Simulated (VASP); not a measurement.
# Mn (Fd-3m) in VASP: a series of runs, part 2 of 2

VASP 6.6.1. The steps go on from the part before.

### 4 Relaxation of cell and atoms, RPBE, collinear spin, antiferromagnetic start

This run uses another cell than the first one, of 15.86 Å³/atom, 0.786 times its volume.

File INCAR:

```
SYSTEM = Mn
  PREC = Accurate
  ENCUT = 600
  EDIFF = 1E-6
  ISMEAR = -1
  SIGMA = 0.05
  LREAL = .False.
  LASPH = .True.
  NELM = 150
  ALGO = Normal
  ISIF = 3
  LWAVE = .False.
  LCHARG = .False.
  ISPIN = 2
  MAGMOM = 3 -3
  LORBIT = 11
  LMAXMIX = 4
  GGA = RP
  IBRION = 2
  NSW = 80
  EDIFFG = -0.01
```

File KPOINTS:

```
regular mesh
0
Gamma
  11 11 11
  0 0 0
```

File POSCAR:

```
Mn
1.0
    0.0000000000      2.5125686141      2.5125686141
    2.5125686141      0.0000000000      2.5125686141
    2.5125686141      2.5125686141      0.0000000000
Mn
2
Direct
    0.1250000000      0.1250000000      0.1250000000
    0.8750000000      0.8750000000      0.8750000000
```

Potentials or basis: VASP PAW PBE potentials, release 64 (Mn_pv).

Started as:

```sh
$ cat potpaw_PBE.64/Mn_pv/POTCAR > POTCAR
$ mpirun -np 1 vasp_std > vasp.out
```

OUTCAR:

```text
SYSTEM = Mn
   PREC = Accurate
   ENCUT = 600
   EDIFF = 1E-6
   ISMEAR = -1
   LREAL = .False.
   LASPH = .True.
   NELM = 150
   ISIF = 3
   ISPIN = 2
   LORBIT = 11
   GGA = RP
   IBRION = 2
   NSW = 80
   EDIFFG = -0.01

 ion  position               nearest neighbor table
   1  0.125  0.125  0.125-   2 2.18   2 2.18   2 2.18   2 2.18
   2  0.875  0.875  0.875-   1 2.18   1 2.18   1 2.18   1 2.18

  LATTYP: Found a face centered cubic cell.
 ALAT       =     5.0251372282

  Lattice vectors:

 A1 = (   0.0000000000,   2.5125686141,   2.5125686141)
 A2 = (   2.5125686141,   0.0000000000,   2.5125686141)
 A3 = (   2.5125686141,   2.5125686141,   0.0000000000)

Analysis of symmetry for initial positions (statically):
=====================================================================
 Subroutine PRICEL returns:
 Original cell was already a primitive cell.

 Routine SETGRP: Setting up the symmetry group for a
 face centered cubic supercell.

 Subroutine GETGRP returns: Found 48 space group operations
 (whereof 12 operations were pure point group operations)
 out of a pool of 48 trial point group operations.

The static configuration has the point symmetry D_3d.
 The point group associated with its full space group is O_h .

Analysis of symmetry for dynamics (positions and initial velocities):
=====================================================================
 Subroutine PRICEL returns:
 Original cell was already a primitive cell.

 Routine SETGRP: Setting up the symmetry group for a
 face centered cubic supercell.

 Subroutine GETGRP returns: Found 48 space group operations
 (whereof 12 operations were pure point group operations)
 out of a pool of 48 trial point group operations.

The dynamic configuration has the point symmetry D_3d.
 The point group associated with its full space group is O_h .

Analysis of structural, dynamic, and magnetic symmetry:
=====================================================================
 Subroutine PRICEL returns:
[... 141 lines left out ...]
 conjugate gradient relaxation of ions
 spin polarized calculation
  energy-cutoff  :      600.00
  volume of cell :       31.72
 maximum number of plane-waves:      1069
   NGX = 15   NGY = 15   NGZ = 15

--------------------------------------- Ionic step        1  -------------------------------------------

 number of electron      26.0000012 magnetization       0.0000000

 number of electron      26.0000012 magnetization      -0.0000000

 Free energy of the ion-electron system (eV)
  ---------------------------------------------------
  ext. energy  EPLUGINS =         0.00000000
  ---------------------------------------------------
  free energy    TOTEN  =       -14.43593828 eV

  energy without entropy =      -14.43124834  energy(sigma->0) =      -14.43359331

------------------------ aborting loop because EDIFF is reached ----------------------------------------

  FORCE on cell =-STRESS in cart. coord.  units (eV):
  Direction    XX          YY          ZZ          XY          YZ          ZX
  --------------------------------------------------------------------------------------
  -------------------------------------------------------------------------------------
  Total        1.9102091      1.9102091      1.9102091     -0.0000000      0.0000000     -0.0000000
  in kB       96.4734268     96.4734268     96.4734268     -0.0000000      0.0000000     -0.0000000
  external PRESSURE =      96.4734268 kB  Pullay stress =       0.0000000 kB
[... 101 lines left out ...]
 number of electron      26.0000021 magnetization       0.0000000

 number of electron      26.0000021 magnetization      -0.0000000

 Free energy of the ion-electron system (eV)
  ---------------------------------------------------
  ext. energy  EPLUGINS =         0.00000000
  ---------------------------------------------------
  free energy    TOTEN  =       -14.58414831 eV

  energy without entropy =      -14.57842156  energy(sigma->0) =      -14.58128493

 E-fermi :   5.0433     XC(G=0): -10.4577

 val. band max:        5.0302404752   @ k =   0.0909   0.0909   0.0000
 cond. band min:       5.0751642436   @ k =   0.0909   0.0000   0.0000
 fundamental gap:      0.0449237684
 Fermi energy:         5.0432900863

 spin component 1

 k-point     1 :       0.0000    0.0000    0.0000
  band No.  band energies     occupation
      1     -44.7668      1.00000
      2     -44.7668      1.00000
      3     -44.7668      1.00000
      4     -41.7621      1.00000
      5     -41.7621      1.00000
      6     -41.7621      1.00000
[... 459 lines left out ...]
      6     -41.7558      1.00000
[... 9 lines left out ...]
     16       6.3523      0.00000
     17       6.5592      0.00000

 [... further k-points ...]

 spin component 2

 k-point     1 :       0.0000    0.0000    0.0000
  band No.  band energies     occupation
      1     -44.7668      1.00000
      2     -44.7668      1.00000
      3     -44.7668      1.00000
      4     -41.7621      1.00000
      5     -41.7621      1.00000
      6     -41.7621      1.00000
[... 500 lines left out ...]
  FREE ENERGIE OF THE ION-ELECTRON SYSTEM (eV)
  ---------------------------------------------------
  free  energy   TOTEN  =       -14.5841483104 eV

  energy  without entropy=      -14.5784215591  energy(sigma->0) =      -14.58128493

 reached required accuracy - stopping structural energy minimisation

 total charge

# of ion       s       p       d       tot
------------------------------------------
    1        0.437   6.202   5.074  11.714
    2        0.437   6.202   5.074  11.714
--------------------------------------------------
tot          0.875  12.404  10.149  23.428

 magnetization (x)

# of ion       s       p       d       tot
------------------------------------------
    1        0.077  -0.007   2.774   2.844
    2       -0.077   0.007  -2.774  -2.844
--------------------------------------------------
tot          0.000   0.000   0.000   0.000
```

OSZICAR:

```text
N       E                     dE             d eps       ncg     rms          rms(c)
DAV:   1     0.265616114184E+03    0.26562E+03   -0.17897E+04  3808   0.216E+03
DAV:   2    -0.449442428720E+01   -0.27011E+03   -0.26699E+03  3845   0.527E+02
DAV:   3    -0.151631886370E+02   -0.10669E+02   -0.10506E+02  4474   0.121E+02
DAV:   4    -0.153630497465E+02   -0.19986E+00   -0.19952E+00  4229   0.166E+01
[... 43 lines left out ...]
DAV:   5    -0.145841274589E+02    0.42393E-03   -0.16519E-03  3846   0.278E-01    0.394E-02
DAV:   6    -0.145841551478E+02   -0.27689E-04   -0.92470E-05  4026   0.970E-02    0.193E-02
DAV:   7    -0.145841503881E+02    0.47597E-05   -0.73425E-06  4180   0.338E-02    0.677E-03
DAV:   8    -0.145841482043E+02    0.21838E-05   -0.15076E-06  2766   0.133E-02    0.268E-03
DAV:   9    -0.145841483104E+02   -0.10617E-06   -0.10478E-07  1916   0.389E-03
   4 F= -.14584148E+02 E0= -.14581285E+02  d E =-.148210E+00  mag=    -0.0000
```

CONTCAR:

```text
Mn
   1.00000000000000
    -0.0000000000000000    2.6625286358940312    2.6625286358940312
     2.6625286358940312    0.0000000000000000    2.6625286358940312
     2.6625286358940312    2.6625286358940312    0.0000000000000000
  Mn
     2
Direct
     0.1250000000000000    0.1250000000000000    0.1250000000000000
     0.8750000000000000    0.8750000000000000    0.8750000000000000

  0.00000000E+00  0.00000000E+00  0.00000000E+00
  0.00000000E+00  0.00000000E+00  0.00000000E+00
```

Run time: 3.7 min. Hardware: 1 thread of Intel Xeon Platinum 8259CL at 2.50GHz (Skylake/Cascade Lake), shared host; peak memory 0.2 GiB.

What came out:

```yaml
Free_energy: -14.5841 eV
Relaxed_volume: 18.87 Å³/atom
Relaxed_cell: a = 3.765 Å, b = 3.765 Å, c = 3.765 Å, α = 60.00°, β = 60.00°, γ = 60.00°
Space_group_after_relaxing_to_0.05_Å: Fd-3m (No. 227)
Energy_gained_by_relaxing: 74.1 meV/atom
Ionic_steps: 4
Pressure_after_relaxing: 0.0 GPa
Band_gap_on_the_k_mesh: zero (filled and empty bands touch)
Net_moment: 0.00 μB per cell
Site_moments: Mn +2.84, -2.84 μB
Valence_electrons_inside_the_program's_atomic_spheres: Mn 11.71
```

Step by step:
```
step  energy change (eV)  largest force (eV/Å)  pressure (GPa)  volume (Å³)
   1              0.0000                0.0000            9.65        31.72
   2             -0.1420                0.0000            1.45        36.31
   3             -0.1473                0.0000           -0.52        38.30
   4             -0.1482                0.0000           -0.03        37.75
```

Final structure:
```
Mn
1.0
     0.00000    2.66253    2.66253
     2.66253    0.00000    2.66253
     2.66253    2.66253    0.00000
Mn
2
Direct
  0.12500 0.12500 0.12500
  0.87500 0.87500 0.87500
```

Levels at points of the mesh, in eV from the Fermi level:
Spin up:
```csv
k point,band 11,band 12,band 13,band 14,band 15,band 16
"(0.00, 0.00, 0.00)",-2.74,-2.74,0.11,0.11,0.11,1.51
```
Spin down:
```csv
k point,band 9,band 10,band 11,band 12,band 13,band 14,band 15,band 16,band 17
"(0.00, 0.00, 0.00)",-2.82,-2.74,-2.74,-2.74,0.11,0.11,0.11,1.51,1.51
```

Caveat: the volume moved by over 15 % at a fixed basis, so the end points are rough; the PAW data sets were made with another functional, which shifts forces and pressure a little.

### 5 Single point, RPBE

This run uses another cell than the first one, of 15.56 Å³/atom, 0.772 times its volume.

File INCAR:

```
SYSTEM = Mn
ALGO = Normal
EDIFF = 1E-6
ENCUT = 520
GGA = RP
ISIF = 2
ISMEAR = -1
LASPH = .True.
LCHARG = .False.
LREAL = .False.
LWAVE = .False.
NBANDS = 20
NELM = 80
PREC = Accurate
SIGMA = 0.1
```

File KPOINTS:

```
k-points
0
Gamma
  18 18 18
  0 0 0
```

File POSCAR:

```
Mn
1.0
    0.0000000000      2.4966387392      2.4966387392
    2.4966387392      0.0000000000      2.4966387392
    2.4966387392      2.4966387392      0.0000000000
Mn
2
Direct
    0.1250000000      0.1250000000      0.1250000000
    0.8750000000      0.8750000000      0.8750000000
```

Started as:

```sh
$ cat potpaw_PBE.64/Mn_pv/POTCAR > POTCAR
$ mpirun -np 1 vasp_std > vasp.out
```

Run time: 91 s. Hardware: 1 thread of Intel Xeon Platinum 8488C (Sapphire Rapids), shared host; peak memory 0.22 GiB.

Results (log left out):

```yaml
Free_energy: -14.1920 eV
Pressure: 0.5 GPa
Band_gap_on_the_k_mesh: zero (band 13 reaches 6.34 eV, above the bottom of band 14 at 5.67 eV)
```

Levels at points of the mesh, in eV from the Fermi level:
```csv
k point,band 10,band 11,band 12,band 13,band 14,band 15,band 16,band 17
"(0.00, 0.00, 0.00)",-1.67,-1.67,-1.67,0.42,0.42,0.42,2.17,2.17
"(0.50, 0.00, 0.00)",-1.89,-1.69,-1.69,-0.50,1.03,1.03,1.89,1.89
"(0.50, 0.50, 0.00)",-1.60,-0.65,-0.65,0.07,0.07,2.10,2.10,3.43
```

Caveat: the PAW data sets were made with another functional, which shifts forces and pressure a little; the run has no spin polarisation. Spin polarisation is off, so any magnetic state and its effect on volume and gap are missing.

### 6 Overview

```csv
task,spin,cell,k mesh,cutoff (eV),smearing,gap on the mesh (eV),pressure (GPa),moment (μB)
single point,"collinear, antiferromagnetic start","a = 3.850 Å, angles 60.0°, 2 atoms",12 × 12 × 12,520,fermi-dirac 0.05 eV,none,-2.0,0.00
single point,"collinear, antiferromagnetic start","a = 3.897 Å, angles 60.0°, 2 atoms",12 × 12 × 12,520,fermi-dirac 0.05 eV,none,-2.8,0.00
relaxation of cell and atoms,"collinear, antiferromagnetic start","relaxed from a = 3.553 Å, angles 60.0°, 2 atoms",11 × 11 × 11,600,fermi-dirac 0.05 eV,none,0.0,0.00
single point,off,"a = 3.531 Å, angles 60.0°, 2 atoms",18 × 18 × 18,520,fermi-dirac 0.1 eV,none,0.5,-
```

Alike in all rows: level RPBE; potentials or basis VASP PAW PBE potentials, release 64 (Mn_pv).

Caveats: the PAW data sets were made with another functional, which shifts forces and pressure a little; the volume moved by over 15 % at a fixed basis, so the end points are rough (some runs).

Absolute energies hang on the potentials; compare differences alone.
